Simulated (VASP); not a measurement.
# Sc (P6_3/mmc) in VASP: a series of runs

The runs below take Sc through single point, with LDA.

Everything below comes from runs of VASP 6.6.1. Logs are shortened: lines on timing, memory, paths and dates and some standing lists are left out, and cuts for length are marked.

## 1. The cell of the first run

It takes space group P6_3/mmc (No. 194, hexagonal). Conventional cell: a = 3.291 Å, b = 3.291 Å, c = 5.333 Å, α = 90.00°, β = 90.00°, γ = 120.00°. Sc (site symmetry -6m2) has 12 Sc at 3.27 to 3.29 Å within 4.3 Å.

## 2. Single point, LDA

INCAR reads:

```
PREC = Accurate ; ENCUT = 520
EDIFF = 1E-6 ; ISMEAR = 0
SIGMA = 0.1 ; LREAL = F
LASPH = T ; NELM = 100
ALGO = Normal ; ISIF = 2
LWAVE = F ; LCHARG = F
GGA = CA ; NBANDS = 18
```

KPOINTS reads:

```
Automatic mesh
0
Gamma
  6 6 4
```

POSCAR reads:

```
Sc
1.0
    3.2912249500      0.0000000000      0.0000000000
   -1.6456124800      2.8502844200      0.0000000000
    0.0000000000      0.0000000000      5.3325723900
Sc
2
Direct
    0.3333333300      0.6666666700      0.2500000000
    0.6666666700      0.3333333300      0.7500000000
```

Potentials or basis: VASP PAW LDA potentials, release 64 (Sc_sv).

Started as:

```console
$ cat potpaw_LDA.64/Sc_sv/POTCAR > POTCAR
$ mpirun -np 1 vasp_std > vasp.out
```

OUTCAR:

```text
PREC = Accurate
   ENCUT = 520
   EDIFF = 1E-6
   ISMEAR = 0
   LREAL = F
   LASPH = T
   NELM = 100
   ISIF = 2
   GGA = CA

 ion  position               nearest neighbor table
   1  0.333  0.667  0.250-   2 3.27   2 3.27   2 3.27   2 3.27   2 3.27   2 3.27
   2  0.667  0.333  0.750-   1 3.27   1 3.27   1 3.27   1 3.27   1 3.27   1 3.27

  LATTYP: Found a hexagonal cell.
 ALAT       =     3.2912249500
 C/A-ratio  =     1.6202394157

  Lattice vectors:

 A1 = (   3.2912249500,   0.0000000000,   0.0000000000)
 A2 = (  -1.6456124800,   2.8502844200,   0.0000000000)
 A3 = (   0.0000000000,   0.0000000000,   5.3325723900)

Analysis of symmetry for initial positions (statically):
=====================================================================
 Subroutine PRICEL returns:
 Original cell was already a primitive cell.

 Routine SETGRP: Setting up the symmetry group for a
 hexagonal supercell.

 Subroutine GETGRP returns: Found 24 space group operations
 (whereof 12 operations were pure point group operations)
 out of a pool of 24 trial point group operations.

The static configuration has the point symmetry D_3d.
 The point group associated with its full space group is D_6h.

Analysis of symmetry for dynamics (positions and initial velocities):
=====================================================================
 Subroutine PRICEL returns:
 Original cell was already a primitive cell.

 Routine SETGRP: Setting up the symmetry group for a
 hexagonal supercell.

 Subroutine GETGRP returns: Found 24 space group operations
 (whereof 12 operations were pure point group operations)
 out of a pool of 24 trial point group operations.

The dynamic configuration has the point symmetry D_3d.
 The point group associated with its full space group is D_6h.

 Subroutine INISYM returns: Found 24 space group operations
 (whereof 12 operations are pure point group operations),
 and found     1 'primitive' translations

----------------------------------------------------------------------------------------

                                     Primitive cell

  volume of cell :      50.0245

  direct lattice vectors                    reciprocal lattice vectors
     3.291224950  0.000000000  0.000000000     0.303838241  0.175421091  0.000000000
    -1.645612480  2.850284420  0.000000000     0.000000000  0.350842180  0.000000000
     0.000000000  0.000000000  5.332572390     0.000000000  0.000000000  0.187526756

  length of vectors
     3.291224950  3.291224956  5.332572390     0.350842181  0.350842180  0.187526756

  position of ions in fractional coordinates (direct lattice)
     0.333333330  0.666666670  0.250000000
     0.666666670  0.333333330  0.750000000

  ion indices of the primitive-cell ions
   primitive index   ion index
                 1           1
                 2           2

----------------------------------------------------------------------------------------

 KPOINTS: Automatic mesh

Automatic generation of k-mesh.
 Grid dimensions read from file:
 generate k-points for:    6    6    4

 Generating k-lattice:

  Cartesian coordinates                     Fractional coordinates (reciprocal lattice)
     0.050639707  0.029236848  0.000000000     0.166666667  0.000000000  0.000000000
     0.000000000  0.058473697  0.000000000     0.000000000  0.166666667  0.000000000
     0.000000000  0.000000000  0.046881689     0.000000000  0.000000000  0.250000000

  Length of vectors
     0.058473697  0.058473697  0.046881689

  Shift w.r.t. Gamma in fractional coordinates (k-lattice)
     0.000000000  0.000000000  0.000000000

 Subroutine IBZKPT returns following result:
 ===========================================

 Found     21 irreducible k-points:

 Following reciprocal coordinates:
            Coordinates               Weight
  0.000000  0.000000  0.000000      1.000000
  0.166667  0.000000  0.000000      6.000000
  0.333333  0.000000  0.000000      6.000000
  0.500000  0.000000  0.000000      3.000000
  0.166667  0.166667  0.000000      6.000000
  0.333333  0.166667  0.000000     12.000000
[... 13 lines left out ...]
  0.333333  0.166667  0.500000     12.000000
  0.333333  0.333333  0.500000      2.000000
   k-points           NKPTS =     21   k-points in BZ     NKDIM =     21   number of bands    NBANDS=     18
   number of dos      NEDOS =    301   number of ions     NIONS =      2
   total plane-waves  NPLWV =  23040
   dimension x,y,z NGX =    24 NGY =   24 NGZ =   40
   dimension x,y,z NGXF=    48 NGYF=   48 NGZF=   80
   ions per type =               2
   NGX,Y,Z   is equivalent  to a cutoff of  12.12, 12.12, 12.47 a.u.
   NGXF,Y,Z  is equivalent  to a cutoff of  24.25, 24.25, 24.94 a.u.
 SYSTEM =  unknown system
   PREC   = accura    normal or accurate (medium, high low for compatibility)
   ISTART =      0    job   : 0-new  1-cont  2-samecut
   ICHARG =      2    charge: 1-file 2-atom 10-const
   ISPIN  =      1    spin polarized calculation?
   LNONCOLLINEAR =      F non collinear calculations
   LSORBIT =      F    spin-orbit coupling
   LASPH  =      T    aspherical Exc in radial PAW
   ENCUT  =  520.0 eV  38.22 Ry    6.18 a.u.   6.12  6.12  9.92*2*pi/ulx,y,z
   NELM   =    100;   NELMIN=  2; NELMDL= -5     # of ELM steps
   EDIFF  = 0.1E-05   stopping-criterion for ELM
   LREAL  =      F    real-space projection
   EDIFFG = 0.1E-04   stopping-criterion for IOM
   NSW    =      0    number of steps for IOM
   IBRION =     -1    ionic relax: 0-MD 1-quasi-New 2-CG
   NFREE  =      0    steps in history (QN), initial steepest desc. (CG)
   ISIF   =      2    stress and relaxation
   ISYM   =      2    0-nonsym 1-usesym 2-fastsym
   POTIM  = 0.5000    time-step for ionic-motion
   TEBEG  =    0.0;   TEEND  =   0.0 temperature during run
   PSTRESS=    0.0 pullay stress
   NELECT =      22.0000    total number of electrons
   NUPDOWN=      -1.0000    fix difference up-down
   EMIN   =  10.00;   EMAX   =-10.00  energy-range for DOS
   EFERMI =   0.00;   METHOD = LEGACY
   ISMEAR =     0;   SIGMA  =   0.10  broadening in eV -4-tet -1-fermi 0-gaus
   EFERMI_NEDOS =   21; number of points for ismear=-14 and -15
   IALGO  =     38    algorithm
   IMIX   =      4    mixing-type and parameters
     AMIX     =   0.40;   BMIX     =  1.00
     AMIX_MAG =   1.60;   BMIX_MAG =  1.00
  volume/ion in A,a.u.               =      25.01       168.79
  Fermi-wavevector in a.u.,A,eV,Ry     =   1.244959  2.352630 21.087965  1.549922
  Thomas-Fermi vector in A             =   2.379202
   LORBIT       =      0    0 simple, 1 ext, 2 COOP (PROOUT), +10 PAW based schemes
   GGA     = CA    functional components
   LHFCALC =     F    Hartree Fock is set to
   AEXX    =    0.0000 exact exchange contribution
   IVDW    =     0    specifies the selected vdW correction
   LEPSILON=     F    determine dielectric tensor
   LRPA    =     F    only Hartree local field effects (RPA)
 non-spin polarized calculation
 Gauss-broadening in eV      SIGMA  =   0.10
  energy-cutoff  :      520.00
  volume of cell :       50.02
 maximum number of plane-waves:      1364
   NGX = 13   NGY = 13   NGZ = 19

 number of electron      22.0000012 magnetization

 Free energy of the ion-electron system (eV)
  ---------------------------------------------------
  ext. energy  EPLUGINS =         0.00000000
  ---------------------------------------------------
  free energy    TOTEN  =       -13.36645710 eV

  energy without entropy =      -13.34710148  energy(sigma->0) =      -13.35677929

 E-fermi :   3.3977     XC(G=0): -10.0838

 val. band max:        3.3950406861   @ k =   0.1667   0.0000   0.0000
 cond. band min:       3.4031553708   @ k =   0.5000   0.0000   0.5000
 fundamental gap:      0.0081146847
 Fermi energy:         3.3977172658

 k-point     1 :       0.0000    0.0000    0.0000
  band No.  band energies     occupation
      1     -45.4785      2.00000
      2     -45.4177      2.00000
      3     -24.6148      2.00000
      4     -24.2960      2.00000
      5     -24.2960      2.00000
      6     -24.2426      2.00000
[... 10 lines left out ...]
     17       5.7402      0.00000
     18       5.7402      0.00000

 k-point     2 :       0.1667    0.0000    0.0000
  band No.  band energies     occupation
      1     -45.4654      2.00000
      2     -45.4119      2.00000
      3     -24.5810      2.00000
      4     -24.3685      2.00000
      5     -24.3187      2.00000
      6     -24.3166      2.00000
[... 10 lines left out ...]
     17       5.4401      0.00000
     18       5.6908      0.00000

 k-point     3 :       0.3333    0.0000    0.0000
  band No.  band energies     occupation
      1     -45.4372      2.00000
      2     -45.4023      2.00000
      3     -24.5152      2.00000
      4     -24.4996      2.00000
      5     -24.4573      2.00000
      6     -24.3616      2.00000
[... 10 lines left out ...]
     17       6.4285      0.00000
     18       6.6097      0.00000

 k-point     4 :       0.5000    0.0000    0.0000
  band No.  band energies     occupation
      1     -45.4201      2.00000
      2     -45.4003      2.00000
      3     -24.5889      2.00000
      4     -24.5248      2.00000
      5     -24.4401      2.00000
      6     -24.3822      2.00000
[... 312 lines left out ...]
      4     -24.5027      2.00000
      5     -24.3466      2.00000
      6     -24.3466      2.00000
[... 10 lines left out ...]
     17       6.6975      0.00000
     18       6.8819      0.00000

 k-point    20 :       0.3333    0.1667    0.5000
  band No.  band energies     occupation
      1     -45.4102      2.00000
      2     -45.4102      2.00000
      3     -24.5725      2.00000
      4     -24.5725      2.00000
      5     -24.3942      2.00000
      6     -24.3942      2.00000
[... 10 lines left out ...]
     17       7.0424      0.00000
     18       7.0426      0.00000

 k-point    21 :       0.3333    0.3333    0.5000
  band No.  band energies     occupation
      1     -45.4055      2.00000
      2     -45.4055      2.00000
      3     -24.5447      2.00000
      4     -24.5447      2.00000
      5     -24.4689      2.00000
      6     -24.4689      2.00000
[... 10 lines left out ...]
     17       6.9328      0.00000
     18       6.9328      0.00000

------------------------ aborting loop because EDIFF is reached ----------------------------------------

  FORCE on cell =-STRESS in cart. coord.  units (eV):
  Direction    XX          YY          ZZ          XY          YZ          ZX
  --------------------------------------------------------------------------------------
  -------------------------------------------------------------------------------------
  Total       -1.3159518     -1.3159518     -2.3604146      0.0000000     -0.0000000      0.0000000
  in kB      -42.1471342    -42.1471343    -75.5990519      0.0000001     -0.0000000      0.0000000
  external PRESSURE =     -53.2977735 kB  Pullay stress =       0.0000000 kB

 VOLUME and BASIS-vectors are now :
 -----------------------------------------------------------------------------
  energy-cutoff  :      520.00
  volume of cell :       50.02
      direct lattice vectors                 reciprocal lattice vectors
     3.291224950  0.000000000  0.000000000     0.303838241  0.175421091  0.000000000
    -1.645612480  2.850284420  0.000000000     0.000000000  0.350842180  0.000000000
     0.000000000  0.000000000  5.332572390     0.000000000  0.000000000  0.187526756

 POSITION                                       TOTAL-FORCE (eV/Angst)
 -----------------------------------------------------------------------------------
     -0.00000      1.90019      1.33314         0.000000      0.000000      0.000000
      1.64561      0.95009      3.99943        -0.000000      0.000000      0.000000
 -----------------------------------------------------------------------------------
    total drift:                               -0.000006      0.000003     -0.000000

  FREE ENERGIE OF THE ION-ELECTRON SYSTEM (eV)
  ---------------------------------------------------
  free  energy   TOTEN  =       -13.3664570979 eV

  energy  without entropy=      -13.3471014787  energy(sigma->0) =      -13.35677929
```

It took 16 s on 1 thread of Intel Xeon Platinum 8259CL at 2.50GHz (Skylake/Cascade Lake), shared host; peak memory 0.14 GiB.

What came out:

```yaml
Free_energy: -13.3665 eV
Pressure: -5.3 GPa
Band_gap_on_the_k_mesh: zero (bands 11 and 12 overlap by 1.24 eV)
```

Levels at points of the mesh, in eV from the Fermi level:
```csv
k point,band 8,band 9,band 10,band 11,band 12,band 13,band 14,band 15
"(0.00, 0.00, 0.00)",-27.62,-5.08,-1.73,0.39,1.52,1.52,1.54,1.90
"(0.50, 0.00, 0.00)",-27.69,-1.57,-1.05,-0.73,-0.23,1.12,1.39,1.63
"(0.00, 0.00, 0.50)",-27.67,-3.63,-3.63,0.78,0.78,1.48,1.48,1.48
"(0.50, 0.00, 0.50)",-27.72,-1.48,-1.48,0.01,0.01,1.24,1.24,2.35
```

Caveat: the k points lie up to 0.37 Å⁻¹ apart, too coarse for converged energies and pressures of a metal.

## 3. Single point, LDA

This run uses another cell than the first one, of 22.52 Å³/atom.

INCAR reads:

```
PREC = Accurate
ENCUT = 520
EDIFF = 1E-7
ISMEAR = 0
SIGMA = 0.1
LREAL = False
LASPH = True
NELM = 80
ALGO = Normal
ISIF = 2
LWAVE = False
LCHARG = True
GGA = CA
LELF = True
LVHAR = True
NBANDS = 18
```

KPOINTS reads:

```
Automatic mesh
0
Gamma
  12 12 8
```

POSCAR reads:

```
Sc
1.0
    3.2295824799      0.0000000028      0.0000000000
   -1.6147912424      2.7969004698      0.0000000000
    0.0000000000      0.0000000000      4.9862304553
Sc
2
Direct
    0.3333333333      0.6666666667      0.2500000000
    0.6666666667      0.3333333333      0.7500000000
```

Potentials or basis: VASP PAW LDA potentials, release 64 (Sc_sv).

Started as:

```console
$ cat potpaw_LDA.64/Sc_sv/POTCAR > POTCAR
$ mpirun -np 1 vasp_std > vasp.out
```

Run time: 66 s. Hardware: 1 thread of Intel Xeon Platinum 8259CL at 2.50GHz (Skylake/Cascade Lake), shared host; peak memory 0.19 GiB.

The run converged. Its results:

```yaml
Free_energy: -13.4587 eV
Pressure: 0.1 GPa
Band_gap_on_the_k_mesh: zero (bands 11 and 12 overlap by 1.66 eV)
```

Levels at points of the mesh, in eV from the Fermi level:
```
           k point  band 8  band 9  band 10  band 11  band 12  band 13  band 14  band 15
(0.00, 0.00, 0.00)  -27.24   -5.23    -1.76     1.01     1.63     1.63     1.99     2.16
(0.50, 0.00, 0.00)  -27.34   -1.65    -1.18    -0.79    -0.25     1.32     1.44     2.05
(0.00, 0.00, 0.50)  -27.33   -3.55    -3.55     1.04     1.04     1.52     1.52     1.52
(0.50, 0.00, 0.50)  -27.39   -1.60    -1.60     0.10     0.10     1.51     1.51     2.51
```
